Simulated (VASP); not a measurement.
# K (Fm-3m) in VASP: single point with PBEsol

Aim: the single point of K with PBEsol.

All numbers are computed with VASP 6.6.1; they aren't measurements. Logs are shortened: lines on timing, memory, paths and dates and some standing lists are left out, and cuts for length are marked.

### 1 The cell of the first run

The structure is cubic, space group Fm-3m (No. 225). Conventional cell: a = 10.332 Å, b = 10.332 Å, c = 10.332 Å, α = 90.00°, β = 90.00°, γ = 90.00°. K (site symmetry -43m) has 10 K at 4.47 to 5.17 Å within 5.9 Å. K (site symmetry m-3m) has 8 K at 4.47 Å within 5.9 Å.

This isn't the form of K at room conditions, which is bcc.

### 2 Single point, PBEsol

File INCAR:

```
SYSTEM = K
PREC = Accurate ; ENCUT = 520
EDIFF = 1E-7 ; ISMEAR = -1
SIGMA = 0.1 ; LREAL = .FALSE.
LASPH = .TRUE. ; NELM = 80
ALGO = Normal ; ISIF = 2
LWAVE = .FALSE. ; LCHARG = .FALSE.
GGA = PS ; NBANDS = 20
```

File KPOINTS:

```
Automatic mesh
0
G
  4 4 4
  0 0 0
```

File POSCAR:

```
K
1.0
    0.0000000000      5.1658560000      5.1658560000
    5.1658560000      0.0000000000      5.1658560000
    5.1658560000      5.1658560000      0.0000000000
K
3
Direct
    0.2500000000      0.2500000000      0.2500000000
    0.7500000000      0.7500000000      0.7500000000
    0.5000000000      0.5000000000      0.5000000000
```

Potentials or basis: VASP PAW PBE potentials, release 64 (K_sv).

On the command line:

```
> cat potpaw_PBE.64/K_sv/POTCAR > POTCAR
> mpirun -np 1 vasp_std > vasp.out
```

OUTCAR:

```text
SYSTEM = K
   PREC = Accurate
   ENCUT = 520
   EDIFF = 1E-7
   ISMEAR = -1
   LREAL = .FALSE.
   LASPH = .TRUE.
   NELM = 80
   ISIF = 2
   GGA = PS

 ion  position               nearest neighbor table
   1  0.250  0.250  0.250-
   2  0.750  0.750  0.750-
   3  0.500  0.500  0.500-

  LATTYP: Found a face centered cubic cell.
 ALAT       =    10.3317120000

  Lattice vectors:

 A1 = (   0.0000000000,   5.1658560000,   5.1658560000)
 A2 = (   5.1658560000,   0.0000000000,   5.1658560000)
 A3 = (   5.1658560000,   5.1658560000,   0.0000000000)

Analysis of symmetry for initial positions (statically):
=====================================================================
 Subroutine PRICEL returns:
 Original cell was already a primitive cell.

 Routine SETGRP: Setting up the symmetry group for a
 face centered cubic supercell.

 Subroutine GETGRP returns: Found 48 space group operations
 (whereof 48 operations were pure point group operations)
 out of a pool of 48 trial point group operations.

The static configuration has the point symmetry O_h .

Analysis of symmetry for dynamics (positions and initial velocities):
=====================================================================
 Subroutine PRICEL returns:
 Original cell was already a primitive cell.

 Routine SETGRP: Setting up the symmetry group for a
 face centered cubic supercell.

 Subroutine GETGRP returns: Found 48 space group operations
 (whereof 48 operations were pure point group operations)
 out of a pool of 48 trial point group operations.

The dynamic configuration has the point symmetry O_h .

 Subroutine INISYM returns: Found 48 space group operations
 (whereof 48 operations are pure point group operations),
 and found     1 'primitive' translations

----------------------------------------------------------------------------------------

                                     Primitive cell

  volume of cell :     275.7128

  direct lattice vectors                    reciprocal lattice vectors
     0.000000000  5.165856000  5.165856000    -0.096789380  0.096789380  0.096789380
     5.165856000  0.000000000  5.165856000     0.096789380 -0.096789380  0.096789380
     5.165856000  5.165856000  0.000000000     0.096789380  0.096789380 -0.096789380

  length of vectors
     7.305623616  7.305623616  7.305623616     0.167644124  0.167644124  0.167644124

  position of ions in fractional coordinates (direct lattice)
     0.250000000  0.250000000  0.250000000
     0.750000000  0.750000000  0.750000000
     0.500000000  0.500000000  0.500000000

  ion indices of the primitive-cell ions
   primitive index   ion index
                 1           1
                 2           2
                 3           3

----------------------------------------------------------------------------------------

 KPOINTS: Automatic mesh

Automatic generation of k-mesh.
 Grid dimensions read from file:
 generate k-points for:    4    4    4

 Generating k-lattice:

  Cartesian coordinates                     Fractional coordinates (reciprocal lattice)
    -0.024197345  0.024197345  0.024197345     0.250000000  0.000000000  0.000000000
     0.024197345 -0.024197345  0.024197345     0.000000000  0.250000000  0.000000000
     0.024197345  0.024197345 -0.024197345     0.000000000  0.000000000  0.250000000

  Length of vectors
     0.041911031  0.041911031  0.041911031

  Shift w.r.t. Gamma in fractional coordinates (k-lattice)
     0.000000000  0.000000000  0.000000000

 Subroutine IBZKPT returns following result:
 ===========================================

 Found      8 irreducible k-points:

 Following reciprocal coordinates:
            Coordinates               Weight
  0.000000  0.000000  0.000000      1.000000
  0.250000  0.000000  0.000000      8.000000
  0.500000  0.000000  0.000000      4.000000
  0.250000  0.250000  0.000000      6.000000
  0.500000  0.250000  0.000000     24.000000
 -0.250000  0.250000  0.000000     12.000000
  0.500000  0.500000  0.000000      3.000000
 -0.250000  0.500000  0.250000      6.000000
   k-points           NKPTS =      8   k-points in BZ     NKDIM =      8   number of bands    NBANDS=     20
   number of dos      NEDOS =    301   number of ions     NIONS =      3
   total plane-waves  NPLWV = 157464
   dimension x,y,z NGX =    54 NGY =   54 NGZ =   54
   dimension x,y,z NGXF=   108 NGYF=  108 NGZF=  108
   ions per type =               3
   NGX,Y,Z   is equivalent  to a cutoff of  12.29, 12.29, 12.29 a.u.
   NGXF,Y,Z  is equivalent  to a cutoff of  24.58, 24.58, 24.58 a.u.
 SYSTEM =  K
   PREC   = accura    normal or accurate (medium, high low for compatibility)
   ISTART =      0    job   : 0-new  1-cont  2-samecut
   ICHARG =      2    charge: 1-file 2-atom 10-const
   ISPIN  =      1    spin polarized calculation?
   LNONCOLLINEAR =      F non collinear calculations
   LSORBIT =      F    spin-orbit coupling
   LASPH  =      T    aspherical Exc in radial PAW
   ENCUT  =  520.0 eV  38.22 Ry    6.18 a.u.  13.58 13.58 13.58*2*pi/ulx,y,z
   NELM   =     80;   NELMIN=  2; NELMDL= -5     # of ELM steps
   EDIFF  = 0.1E-06   stopping-criterion for ELM
   LREAL  =      F    real-space projection
   EDIFFG = 0.1E-05   stopping-criterion for IOM
   NSW    =      0    number of steps for IOM
   IBRION =     -1    ionic relax: 0-MD 1-quasi-New 2-CG
   NFREE  =      0    steps in history (QN), initial steepest desc. (CG)
   ISIF   =      2    stress and relaxation
   ISYM   =      2    0-nonsym 1-usesym 2-fastsym
   POTIM  = 0.5000    time-step for ionic-motion
   TEBEG  =    0.0;   TEEND  =   0.0 temperature during run
   PSTRESS=    0.0 pullay stress
   NELECT =      27.0000    total number of electrons
   NUPDOWN=      -1.0000    fix difference up-down
   EMIN   =  10.00;   EMAX   =-10.00  energy-range for DOS
   EFERMI =   0.00;   METHOD = LEGACY
   ISMEAR =    -1;   SIGMA  =   0.10  broadening in eV -4-tet -1-fermi 0-gaus
   EFERMI_NEDOS =   21; number of points for ismear=-14 and -15
   IALGO  =     38    algorithm
   IMIX   =      4    mixing-type and parameters
     AMIX     =   0.40;   BMIX     =  1.00
     AMIX_MAG =   1.60;   BMIX_MAG =  1.00
  volume/ion in A,a.u.               =      91.90       620.20
  Fermi-wavevector in a.u.,A,eV,Ry     =   0.754589  1.425966  7.747219  0.569405
  Thomas-Fermi vector in A             =   1.852291
   LORBIT       =      0    0 simple, 1 ext, 2 COOP (PROOUT), +10 PAW based schemes
   GGA     = PS    functional components
   LHFCALC =     F    Hartree Fock is set to
   AEXX    =    0.0000 exact exchange contribution
   IVDW    =     0    specifies the selected vdW correction
   LEPSILON=     F    determine dielectric tensor
   LRPA    =     F    only Hartree local field effects (RPA)
 non-spin polarized calculation
  energy-cutoff  :      520.00
  volume of cell :      275.71
 maximum number of plane-waves:      7456
   NGX = 27   NGY = 27   NGZ = 27

 number of electron      27.0000001 magnetization

 Free energy of the ion-electron system (eV)
  ---------------------------------------------------
  ext. energy  EPLUGINS =         0.00000000
  ---------------------------------------------------
  free energy    TOTEN  =        -3.01178287 eV

  energy without entropy =       -2.91518106  energy(sigma->0) =       -2.96348196

 E-fermi :  -0.6044     XC(G=0):  -5.1305

 val. band max:       -0.6774423397   @ k =  -0.2500   0.5000   0.2500
 cond. band min:      -0.3168179606   @ k =  -0.2500   0.2500   0.0000
 fundamental gap:      0.3606243792
 Fermi energy:        -0.6043796117

 k-point     1 :       0.0000    0.0000    0.0000
  band No.  band energies     occupation
      1     -32.8097      2.00000
      2     -32.8086      2.00000
      3     -32.7507      2.00000
      4     -16.3506      2.00000
      5     -16.3506      2.00000
      6     -16.3506      2.00000
      7     -16.3491      2.00000
      8     -16.3491      2.00000
      9     -16.3491      2.00000
     10     -16.2874      2.00000
     11     -16.2874      2.00000
     12     -16.2874      2.00000
     13      -2.4660      2.00000
     14       1.2157      0.00000
     15       1.2157      0.00000
     16       1.2157      0.00000
     17       1.3392      0.00000
     18       1.3392      0.00000
     19       1.3392      0.00000
     20       1.5237      0.00000

 k-point     2 :       0.2500    0.0000    0.0000
  band No.  band energies     occupation
      1     -32.8095      2.00000
      2     -32.8087      2.00000
      3     -32.7508      2.00000
      4     -16.3555      2.00000
      5     -16.3544      2.00000
      6     -16.3544      2.00000
      7     -16.3465      2.00000
      8     -16.3465      2.00000
      9     -16.3428      2.00000
     10     -16.2893      2.00000
     11     -16.2863      2.00000
     12     -16.2863      2.00000
     13      -2.1756      2.00000
     14      -0.0167      0.00559
     15       1.0215      0.00000
     16       1.0215      0.00000
     17       1.3153      0.00000
     18       1.3153      0.00000
     19       1.3704      0.00000
     20       1.8226      0.00000

 k-point     3 :       0.5000    0.0000    0.0000
  band No.  band energies     occupation
      1     -32.8091      2.00000
      2     -32.8090      2.00000
      3     -32.7509      2.00000
      4     -16.3564      2.00000
      5     -16.3564      2.00000
      6     -16.3522      2.00000
      7     -16.3458      2.00000
      8     -16.3455      2.00000
      9     -16.3455      2.00000
     10     -16.2899      2.00000
     11     -16.2853      2.00000
     12     -16.2853      2.00000
     13      -1.4797      1.99968
     14      -1.1505      1.99153
     15       1.0539      0.00000
     16       1.0539      0.00000
     17       1.0611      0.00000
     18       1.0611      0.00000
     19       1.3517      0.00000
     20       1.9892      0.00000

 k-point     4 :       0.2500    0.2500    0.0000
  band No.  band energies     occupation
      1     -32.8094      2.00000
      2     -32.8087      2.00000
      3     -32.7508      2.00000
      4     -16.3597      2.00000
      5     -16.3597      2.00000
      6     -16.3509      2.00000
      7     -16.3445      2.00000
      8     -16.3423      2.00000
      9     -16.3423      2.00000
     10     -16.2921      2.00000
     11     -16.2852      2.00000
     12     -16.2852      2.00000
     13      -2.0790      2.00000
     14       0.5051      0.00003
     15       0.6164      0.00001
     16       0.6643      0.00001
     17       0.6643      0.00001
     18       0.7632      0.00000
     19       1.8141      0.00000
     20       2.1630      0.00000

 k-point     5 :       0.5000    0.2500    0.0000
  band No.  band energies     occupation
      1     -32.8092      2.00000
      2     -32.8089      2.00000
      3     -32.7509      2.00000
      4     -16.3613      2.00000
      5     -16.3603      2.00000
      6     -16.3526      2.00000
      7     -16.3448      2.00000
      8     -16.3417      2.00000
      9     -16.3406      2.00000
     10     -16.2914      2.00000
     11     -16.2854      2.00000
     12     -16.2843      2.00000
     13      -1.4418      1.99954
     14      -0.6862      1.38789
     15      -0.0379      0.00691
     16       0.5769      0.00001
     17       0.6093      0.00001
     18       1.6080      0.00000
     19       1.7781      0.00000
     20       2.3173      0.00000

 k-point     6 :      -0.2500    0.2500    0.0000
  band No.  band energies     occupation
      1     -32.8092      2.00000
      2     -32.8089      2.00000
      3     -32.7509      2.00000
      4     -16.3590      2.00000
      5     -16.3569      2.00000
      6     -16.3540      2.00000
      7     -16.3464      2.00000
      8     -16.3450      2.00000
      9     -16.3402      2.00000
     10     -16.2890      2.00000
     11     -16.2865      2.00000
     12     -16.2854      2.00000
     13      -1.7090      1.99997
     14      -0.3168      0.10674
     15      -0.2113      0.03852
     16       0.8416      0.00000
     17       0.9749      0.00000
     18       1.6494      0.00000
     19       1.7184      0.00000
     20       2.1272      0.00000

 k-point     7 :       0.5000    0.5000    0.0000
  band No.  band energies     occupation
      1     -32.8092      2.00000
      2     -32.8089      2.00000
      3     -32.7509      2.00000
      4     -16.3647      2.00000
      5     -16.3647      2.00000
      6     -16.3531      2.00000
      7     -16.3394      2.00000
      8     -16.3394      2.00000
      9     -16.3384      2.00000
     10     -16.2965      2.00000
     11     -16.2833      2.00000
     12     -16.2833      2.00000
     13      -1.0427      1.97534
     14      -0.9255      1.92249
     15       0.1982      0.00065
     16       0.3745      0.00011
     17       0.4601      0.00005
     18       0.4601      0.00005
     19       2.4173      0.00000
     20       2.6580      0.00000

 k-point     8 :      -0.2500    0.5000    0.2500
  band No.  band energies     occupation
      1     -32.8090      2.00000
      2     -32.8090      2.00000
      3     -32.7509      2.00000
      4     -16.3652      2.00000
      5     -16.3533      2.00000
      6     -16.3533      2.00000
      7     -16.3525      2.00000
      8     -16.3389      2.00000
      9     -16.3388      2.00000
     10     -16.2886      2.00000
     11     -16.2886      2.00000
     12     -16.2834      2.00000
     13      -0.7927      1.73601
     14      -0.6774      1.34989
     15      -0.6774      1.34989
     16      -0.2848      0.07865
     17       1.6103      0.00000
     18       1.6103      0.00000
     19       1.6859      0.00000
     20       1.7803      0.00000

------------------------ aborting loop because EDIFF is reached ----------------------------------------

  FORCE on cell =-STRESS in cart. coord.  units (eV):
  Direction    XX          YY          ZZ          XY          YZ          ZX
  --------------------------------------------------------------------------------------
  -------------------------------------------------------------------------------------
  Total       -0.2886041     -0.2886041     -0.2886041      0.0000000      0.0000000      0.0000000
  in kB       -1.6770896     -1.6770896     -1.6770896      0.0000000      0.0000000      0.0000000
  external PRESSURE =      -1.6770896 kB  Pullay stress =       0.0000000 kB

 VOLUME and BASIS-vectors are now :
 -----------------------------------------------------------------------------
  energy-cutoff  :      520.00
  volume of cell :      275.71
      direct lattice vectors                 reciprocal lattice vectors
     0.000000000  5.165856000  5.165856000    -0.096789380  0.096789380  0.096789380
     5.165856000  0.000000000  5.165856000     0.096789380 -0.096789380  0.096789380
     5.165856000  5.165856000  0.000000000     0.096789380  0.096789380 -0.096789380

 POSITION                                       TOTAL-FORCE (eV/Angst)
 -----------------------------------------------------------------------------------
      2.58293      2.58293      2.58293         0.000000     -0.000000     -0.000000
      7.74878      7.74878      7.74878        -0.000000      0.000000      0.000000
      5.16586      5.16586      5.16586         0.000000      0.000000      0.000000
 -----------------------------------------------------------------------------------
    total drift:                                0.000000      0.000000      0.000000

  FREE ENERGIE OF THE ION-ELECTRON SYSTEM (eV)
  ---------------------------------------------------
  free  energy   TOTEN  =        -3.0117828661 eV

  energy  without entropy=       -2.9151810608  energy(sigma->0) =       -2.96348196
```

Run time: 45 s. Hardware: 1 thread of Intel Xeon Platinum 8488C (Sapphire Rapids), shared host; peak memory 0.39 GiB.

Results:

| Item | Value |
| --- | --- |
| Free energy | -3.0118 eV |
| Pressure | -0.2 GPa |
| Band gap on the k mesh | zero (an odd number of electrons rules out a gap without spin polarisation) |

Caveat: the PAW data sets were made with another functional, which shifts forces and pressure a little.

The gap in the log of VASP goes by the Fermi energy; the results here count the filled bands.